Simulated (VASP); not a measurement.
Wanted: the native input for a VASP 6.6.1 run.

```yaml
Task: band structure
Functional: r2SCAN
Potentials_or_basis: VASP PAW PBE potentials, release 64 (P, Al)
Cutoff: 290 eV
k_mesh: 6 × 6 × 6
Occupations: gaussian, width 0.03 eV
Spin: no spin polarisation
Tolerance_level: standard
Purpose: bands
Route: KPOINTS_OPT
Further_INCAR_settings: ALGO = Normal; EDIFF = 1e-06; NBANDS = 16
```

The structure of AlP lies in POSCAR:

```
AlP
1.0
    0.0000000000      2.7255000000      2.7255000000
    2.7255000000      0.0000000000      2.7255000000
    2.7255000000      2.7255000000      0.0000000000
P Al
1 1
Direct
    0.7500000000      0.7500000000      0.7500000000
    0.0000000000      0.0000000000      0.0000000000
```

The input as run:

INCAR

```
METAGGA = R2SCAN ; ISMEAR = 0
SIGMA = 0.03 ; LWAVE = F
LCHARG = F ; NBANDS = 16
PREC = Accurate ; LASPH = T
LREAL = F ; ALGO = Normal
EDIFF = 1E-6 ; NELM = 120
GGA_COMPAT = F ; ENCUT = 290
EFERMI = MIDGAP ; LMIXTAU = T
```

KPOINTS

```
Automatic mesh
0
Gamma
  6 6 6
  0 0 0
```

KPOINTS_OPT

```
path GXWKGLUWLK,UX
12
line-mode
reciprocal
 0.0000000000  0.0000000000  0.0000000000  G
 0.5000000000  0.0000000000  0.5000000000  X

 0.5000000000  0.0000000000  0.5000000000  X
 0.5000000000  0.2500000000  0.7500000000  W

 0.5000000000  0.2500000000  0.7500000000  W
 0.3750000000  0.3750000000  0.7500000000  K

 0.3750000000  0.3750000000  0.7500000000  K
 0.0000000000  0.0000000000  0.0000000000  G

 0.0000000000  0.0000000000  0.0000000000  G
 0.5000000000  0.5000000000  0.5000000000  L

 0.5000000000  0.5000000000  0.5000000000  L
 0.6250000000  0.2500000000  0.6250000000  U

 0.6250000000  0.2500000000  0.6250000000  U
 0.5000000000  0.2500000000  0.7500000000  W

 0.5000000000  0.2500000000  0.7500000000  W
 0.5000000000  0.5000000000  0.5000000000  L

 0.5000000000  0.5000000000  0.5000000000  L
 0.3750000000  0.3750000000  0.7500000000  K

 0.6250000000  0.2500000000  0.6250000000  U
 0.5000000000  0.0000000000  0.5000000000  X
```

Potentials or basis: VASP PAW PBE potentials, release 64 (P, Al).

Launch:

```bash
$ cat potpaw_PBE.64/P/POTCAR potpaw_PBE.64/Al/POTCAR > POTCAR
$ mpirun -np 1 vasp_std > vasp.out
```

Results of the run:

| Item | Value |
| --- | --- |
| Band gap on the k mesh | 1.90 eV (least direct gap 4.05 eV) |
| Band gap along the path | 1.90 eV (least direct gap 4.05 eV) |

It took 27 s on 1 thread of Intel(R) Xeon(R) 6975P-C (Granite Rapids) (shared host), peak memory 0.14 GiB.
